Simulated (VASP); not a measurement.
# SbSe5 (I4/mmm) in VASP: single point with PBE

Aim: the single point of SbSe5 with PBE.

Everything below comes from runs of VASP 6.6.1. Logs are shortened: lines on timing, memory, paths and dates and some standing lists are left out, and cuts for length are marked.

### 1 The cell of the first run

It takes space group I4/mmm (No. 139, tetragonal). The conventional cell has a = 7.890 Å, b = 7.890 Å, c = 5.443 Å, α = 90.00°, β = 90.00°, γ = 90.00°. Within 3.6 Å of Sb (site symmetry 4/mmm) lie 10 Se at 2.72 to 3.10 Å. Within 3.6 Å of Se (site symmetry 2/m) lie 4 Se at 2.72 to 3.10 Å and 2 Sb at 3.10 Å. Within 3.6 Å of Se (site symmetry 4/mmm) lie 2 Sb at 2.72 Å and 8 Se at 3.10 Å.

The cell was generated, and may not be a known phase.

### 2 Single point, PBE

Contents of INCAR:

```
SYSTEM = SbSe5
  ALGO = Normal
  EDIFF = 1E-6
  ENCUT = 500
  GGA = PE
  GGA_COMPAT = .FALSE.
  ISIF = 2
  ISMEAR = 0
  LASPH = .TRUE.
  LCHARG = .FALSE.
  LREAL = .FALSE.
  LWAVE = .FALSE.
  NBANDS = 26
  NELM = 120
  PREC = Accurate
  SIGMA = 0.2
```

Contents of KPOINTS:

```
k-points
0
G
  4 4 4
  0 0 0
```

Contents of POSCAR:

```
SbSe5
1.0
   -3.9451563310      3.9451563310      2.7215351213
    3.9451563310     -3.9451563310      2.7215351213
    3.9451563310      3.9451563310     -2.7215351213
Sb Se
1 5
Direct
    0.5000000000      0.5000000000      0.0000000000
    0.5000000000      0.5000000000      0.5000000000
    0.0000000000      0.0000000000      0.5000000000
    0.5000000000      0.0000000000      0.0000000000
    0.0000000000      0.5000000000      0.0000000000
    0.0000000000      0.0000000000      0.0000000000
```

Potentials or basis: VASP PAW PBE potentials, release 64 (Sb, Se).

Command:

```bash
$ cat potpaw_PBE.64/Sb/POTCAR potpaw_PBE.64/Se/POTCAR > POTCAR
$ mpirun -np 1 vasp_std > vasp.out
```

OUTCAR:

```text
SYSTEM = SbSe5
   EDIFF = 1E-6
   ENCUT = 500
   GGA = PE
   ISIF = 2
   ISMEAR = 0
   LASPH = .TRUE.
   LREAL = .FALSE.
   NELM = 120
   PREC = Accurate

 ion  position               nearest neighbor table
   1  0.500  0.500  0.000-   6 2.72   6 2.72   4 3.10   5 3.10   2 3.10   2 3.10   4 3.10   5 3.10
                             3 3.10   3 3.10
   2  0.500  0.500  0.500-   3 2.72   3 2.72   1 3.10   1 3.10
   3  0.000  0.000  0.500-   2 2.72   2 2.72   1 3.10   1 3.10
   4  0.500  0.000  0.000-   5 2.72   5 2.72   1 3.10   1 3.10
   5  0.000  0.500  0.000-   4 2.72   4 2.72   1 3.10   1 3.10
   6  0.000  0.000  0.000-   1 2.72   1 2.72

  LATTYP: Found a body centered tetragonal cell.
 ALAT       =     7.8903126620
 C/A-ratio  =     0.6898421489

  Lattice vectors:

 A1 = (  -3.9451563310,   3.9451563310,   2.7215351213)
 A2 = (   3.9451563310,  -3.9451563310,   2.7215351213)
 A3 = (   3.9451563310,   3.9451563310,  -2.7215351213)

Analysis of symmetry for initial positions (statically):
=====================================================================
 Subroutine PRICEL returns:
 Original cell was already a primitive cell.

 Routine SETGRP: Setting up the symmetry group for a
 body centered tetragonal supercell.

 Subroutine GETGRP returns: Found 16 space group operations
 (whereof 16 operations were pure point group operations)
 out of a pool of 16 trial point group operations.

The static configuration has the point symmetry D_4h.

Analysis of symmetry for dynamics (positions and initial velocities):
=====================================================================
 Subroutine PRICEL returns:
 Original cell was already a primitive cell.

 Routine SETGRP: Setting up the symmetry group for a
 body centered tetragonal supercell.

 Subroutine GETGRP returns: Found 16 space group operations
 (whereof 16 operations were pure point group operations)
 out of a pool of 16 trial point group operations.

The dynamic configuration has the point symmetry D_4h.

 Subroutine INISYM returns: Found 16 space group operations
 (whereof 16 operations are pure point group operations),
 and found     1 'primitive' translations

----------------------------------------------------------------------------------------

                                     Primitive cell

  volume of cell :     169.4347

  direct lattice vectors                    reciprocal lattice vectors
    -3.945156331  3.945156331  2.721535121     0.000000000  0.126737690  0.183719841
     3.945156331 -3.945156331  2.721535121     0.126737690  0.000000000  0.183719841
     3.945156331  3.945156331 -2.721535121     0.126737690  0.126737690  0.000000000

  length of vectors
     6.207678340  6.207678340  6.207678340     0.223193687  0.223193687  0.179234160

  position of ions in fractional coordinates (direct lattice)
     0.500000000  0.500000000  0.000000000
     0.500000000  0.500000000  0.500000000
     0.000000000  0.000000000  0.500000000
     0.500000000  0.000000000  0.000000000
     0.000000000  0.500000000  0.000000000
     0.000000000  0.000000000  0.000000000

  ion indices of the primitive-cell ions
   primitive index   ion index
                 1           1
                 2           2
                 3           3
                 4           4
                 5           5
                 6           6

----------------------------------------------------------------------------------------

 KPOINTS: k-points

Automatic generation of k-mesh.
 Grid dimensions read from file:
 generate k-points for:    4    4    4

 Generating k-lattice:

  Cartesian coordinates                     Fractional coordinates (reciprocal lattice)
     0.000000000  0.031684422  0.045929960     0.250000000  0.000000000  0.000000000
     0.031684422  0.000000000  0.045929960     0.000000000  0.250000000  0.000000000
     0.031684422  0.031684422  0.000000000     0.000000000  0.000000000  0.250000000

  Length of vectors
     0.055798422  0.055798422  0.044808540

  Shift w.r.t. Gamma in fractional coordinates (k-lattice)
     0.000000000  0.000000000  0.000000000

 Subroutine IBZKPT returns following result:
 ===========================================

 Found     13 irreducible k-points:

 Following reciprocal coordinates:
            Coordinates               Weight
  0.000000  0.000000  0.000000      1.000000
  0.250000 -0.000000  0.000000      8.000000
  0.500000 -0.000000  0.000000      4.000000
  0.250000  0.250000  0.000000      8.000000
  0.500000  0.250000  0.000000     16.000000
 -0.250000  0.250000  0.000000      4.000000
  0.500000  0.500000  0.000000      2.000000
  0.250000  0.250000  0.250000      2.000000
 -0.250000  0.250000  0.250000      4.000000
  0.500000  0.500000  0.250000      4.000000
 -0.250000  0.500000  0.250000      8.000000
 -0.250000 -0.250000  0.250000      2.000000
  0.500000  0.500000  0.500000      1.000000
   k-points           NKPTS =     13   k-points in BZ     NKDIM =     13   number of bands    NBANDS=     26
   number of dos      NEDOS =    301   number of ions     NIONS =      6
   total plane-waves  NPLWV = 110592
   dimension x,y,z NGX =    48 NGY =   48 NGZ =   48
   dimension x,y,z NGXF=    96 NGYF=   96 NGZF=   96
   ions per type =               1   5
   NGX,Y,Z   is equivalent  to a cutoff of  12.85, 12.85, 12.85 a.u.
   NGXF,Y,Z  is equivalent  to a cutoff of  25.71, 25.71, 25.71 a.u.
 SYSTEM =  SbSe5
   PREC   = accura    normal or accurate (medium, high low for compatibility)
   ISTART =      0    job   : 0-new  1-cont  2-samecut
   ICHARG =      2    charge: 1-file 2-atom 10-const
   ISPIN  =      1    spin polarized calculation?
   LNONCOLLINEAR =      F non collinear calculations
   LSORBIT =      F    spin-orbit coupling
   LASPH  =      T    aspherical Exc in radial PAW
   ENCUT  =  500.0 eV  36.75 Ry    6.06 a.u.  11.32 11.32 11.32*2*pi/ulx,y,z
   NELM   =    120;   NELMIN=  2; NELMDL= -5     # of ELM steps
   EDIFF  = 0.1E-05   stopping-criterion for ELM
   LREAL  =      F    real-space projection
   EDIFFG = 0.1E-04   stopping-criterion for IOM
   NSW    =      0    number of steps for IOM
   IBRION =     -1    ionic relax: 0-MD 1-quasi-New 2-CG
   NFREE  =      0    steps in history (QN), initial steepest desc. (CG)
   ISIF   =      2    stress and relaxation
   ISYM   =      2    0-nonsym 1-usesym 2-fastsym
   POTIM  = 0.5000    time-step for ionic-motion
   TEBEG  =    0.0;   TEEND  =   0.0 temperature during run
   PSTRESS=    0.0 pullay stress
   NELECT =      35.0000    total number of electrons
   NUPDOWN=      -1.0000    fix difference up-down
   EMIN   =  10.00;   EMAX   =-10.00  energy-range for DOS
   EFERMI =   0.00;   METHOD = LEGACY
   ISMEAR =     0;   SIGMA  =   0.20  broadening in eV -4-tet -1-fermi 0-gaus
   EFERMI_NEDOS =   21; number of points for ismear=-14 and -15
   IALGO  =     38    algorithm
   IMIX   =      4    mixing-type and parameters
     AMIX     =   0.40;   BMIX     =  1.00
     AMIX_MAG =   1.60;   BMIX_MAG =  1.00
  volume/ion in A,a.u.               =      28.24       190.57
  Fermi-wavevector in a.u.,A,eV,Ry     =   0.967750  1.828783 12.742413  0.936541
  Thomas-Fermi vector in A             =   2.097662
   LORBIT       =      0    0 simple, 1 ext, 2 COOP (PROOUT), +10 PAW based schemes
   GGA     = PE    functional components
   LHFCALC =     F    Hartree Fock is set to
   AEXX    =    0.0000 exact exchange contribution
   IVDW    =     0    specifies the selected vdW correction
   LEPSILON=     F    determine dielectric tensor
   LRPA    =     F    only Hartree local field effects (RPA)
 non-spin polarized calculation
 Gauss-broadening in eV      SIGMA  =   0.20
  energy-cutoff  :      500.00
  volume of cell :      169.43
 maximum number of plane-waves:      4318
 NGX is ok and might be reduce to    48

 number of electron      34.9999998 magnetization

 Free energy of the ion-electron system (eV)
  ---------------------------------------------------
  ext. energy  EPLUGINS =         0.00000000
  ---------------------------------------------------
  free energy    TOTEN  =       -18.96422955 eV

  energy without entropy =      -18.80874782  energy(sigma->0) =      -18.88648869

 E-fermi :   2.9095     XC(G=0):  -8.8295

 val. band max:        2.8853593802   @ k =   0.5000   0.5000   0.0000
 cond. band min:       2.9262383741   @ k =   0.5000   0.2500   0.0000
 fundamental gap:      0.0408789940
 Fermi energy:         2.9095360737

 k-point     1 :       0.0000    0.0000    0.0000
  band No.  band energies     occupation
      1     -11.9838      2.00000
      2     -10.4191      2.00000
      3      -9.2381      2.00000
      4      -7.9712      2.00000
      5      -7.9712      2.00000
      6      -5.0986      2.00000
[... 18 lines left out ...]
     25       7.4688      0.00000
     26       8.0265      0.00000

 k-point     2 :       0.2500   -0.0000    0.0000
  band No.  band energies     occupation
      1     -11.6428      2.00000
      2     -10.2103      2.00000
      3      -9.4146      2.00000
      4      -8.6622      2.00000
      5      -8.6010      2.00000
      6      -6.1618      2.00000
[... 18 lines left out ...]
     25       8.0737      0.00000
     26       8.4060      0.00000

 k-point     3 :       0.5000   -0.0000    0.0000
  band No.  band energies     occupation
      1     -10.9676      2.00000
      2     -10.1428      2.00000
      3      -9.5828      2.00000
      4      -9.5631      2.00000
      5      -9.0729      2.00000
      6      -6.6329      2.00000
[... 253 lines left out ...]
 k-point    12 :      -0.2500   -0.2500    0.2500
  band No.  band energies     occupation
      1     -11.0482      2.00000
      2      -9.7180      2.00000
      3      -9.7180      2.00000
      4      -9.5022      2.00000
      5      -9.4145      2.00000
      6      -6.4907      2.00000
[... 18 lines left out ...]
     25       8.6677      0.00000
     26       8.7079      0.00000

 k-point    13 :       0.5000    0.5000    0.5000
  band No.  band energies     occupation
      1     -10.7979      2.00000
      2     -10.7502      2.00000
      3     -10.7502      2.00000
      4      -8.3543      2.00000
      5      -7.7562      2.00000
      6      -6.0484      2.00000
[... 18 lines left out ...]
     25      10.0850      0.00000
     26      10.0850      0.00000

------------------------ aborting loop because EDIFF is reached ----------------------------------------

  FORCE on cell =-STRESS in cart. coord.  units (eV):
  Direction    XX          YY          ZZ          XY          YZ          ZX
  --------------------------------------------------------------------------------------
  -------------------------------------------------------------------------------------
  Total       -0.2128505     -0.2128505     -0.0509835      0.0000000      0.0000000      0.0000000
  in kB       -2.0127174     -2.0127174     -0.4821011      0.0000000      0.0000000      0.0000000
  external PRESSURE =      -1.5025120 kB  Pullay stress =       0.0000000 kB

 VOLUME and BASIS-vectors are now :
 -----------------------------------------------------------------------------
  energy-cutoff  :      500.00
  volume of cell :      169.43
      direct lattice vectors                 reciprocal lattice vectors
    -3.945156331  3.945156331  2.721535121     0.000000000  0.126737690  0.183719841
     3.945156331 -3.945156331  2.721535121     0.126737690  0.000000000  0.183719841
     3.945156331  3.945156331 -2.721535121     0.126737690  0.126737690  0.000000000

 POSITION                                       TOTAL-FORCE (eV/Angst)
 -----------------------------------------------------------------------------------
      0.00000      0.00000      2.72154         0.000000      0.000000     -0.000000
      1.97258      1.97258      1.36077         0.000000     -0.000000     -0.000000
      1.97258      1.97258     -1.36077         0.000000     -0.000000      0.000000
     -1.97258      1.97258      1.36077         0.000000     -0.000000     -0.000000
      1.97258     -1.97258      1.36077        -0.000000      0.000000     -0.000000
      0.00000      0.00000      0.00000         0.000000     -0.000000     -0.000000
 -----------------------------------------------------------------------------------
    total drift:                                0.000000      0.000000     -0.000000

  FREE ENERGIE OF THE ION-ELECTRON SYSTEM (eV)
  ---------------------------------------------------
  free  energy   TOTEN  =       -18.9642295504 eV

  energy  without entropy=      -18.8087478202  energy(sigma->0) =      -18.88648869
```

Run time: 1.8 min. Hardware: 1 thread of Intel Xeon 8481C, shared host; peak memory 0.32 GiB.

Results:

| Item | Value |
| --- | --- |
| Free energy | -18.9642 eV |
| Pressure | -0.2 GPa |
| Band gap on the k mesh | zero (an odd number of electrons rules out a gap without spin polarisation) |

Stress tensor (GPa, compression positive):
```
-0.20  0.00  0.00
 0.00 -0.20  0.00
 0.00  0.00 -0.05
```

Caveat: spin-orbit coupling is left out, which moves the levels of the heavy elements; an odd number of electrons without spin polarisation forces a metal; a magnetic or distorted state may lie lower.

The gap in the log of VASP goes by the Fermi energy; the results here count the filled bands.